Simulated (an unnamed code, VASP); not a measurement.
**AlN: VASP beside the unnamed code**

```
Al N
1.0
     3.30305    0.00000    0.00000
    -1.65152    2.86052    0.00000
     0.00000    0.00000    4.13472
Al N
2 2
Direct
  0.33333 0.66667 0.76641
  0.66667 0.33333 0.26641
  0.33333 0.66667 0.21840
  0.66667 0.33333 0.71840
```

Change from the starting cell: mode 4 frozen in at -0.130 Å, equal normal strain along x, y and z +0.0083.

Alike in both runs: task single point; functional LDA; k mesh 9 × 9 × 6; occupations gaussian, width 0.05 eV; no spin polarisation.

```csv
,VASP,unnamed code
version,VASP 6.6.1,unnamed code
potentials or method,"VASP PAW LDA potentials, release 64 (Al, N), cutoff 520 eV","scalar-relativistic, plane waves, PAW"
valence electrons in the cell,16,16
```

|  | VASP | unnamed code | unnamed code less VASP |
| --- | --- | --- | --- |
| gap on the k mesh at the Fermi level (eV) | 3.61 | 3.61 | -0.007 |
| least direct gap on the mesh (eV) | 3.61 | 3.61 | -0.007 |
| pressure (GPa) | -0.7 | -1.4 | -0.63 |
| traceless stress, the component that is largest in VASP (GPa) | 13.35 | 13.23 | -0.122 |
| rms of the force components (eV/Å) | 0.513 | 0.493 | -0.0199 |

LDA's correlation is that of Perdew and Zunger in VASP and of Perdew and Wang (1992) in the unnamed code. Atom by atom the forces differ by 0.020 eV/Å (rms over components).

Cost of the runs:

|  | VASP | unnamed code |
| --- | --- | --- |
| wall time | not given | 1.3 s |
| run on | 1 core | 1 thread |
| processor | Intel Xeon 6975P-C (Granite Rapids) | AMD EPYC 9R45 (Zen 5) |
| launch command | `mpirun -np 1 vasp_std > vasp.out` | `dft run input.yaml --threads 1 --pin off --max-ram 2048MiB --backend cpu --events-out ev --progress --plain --runs-dir out` |

Each run was timed once on a host shared with other jobs, which can slow it. A run may also have computed things that aren't shown. The unnamed code was a development build.
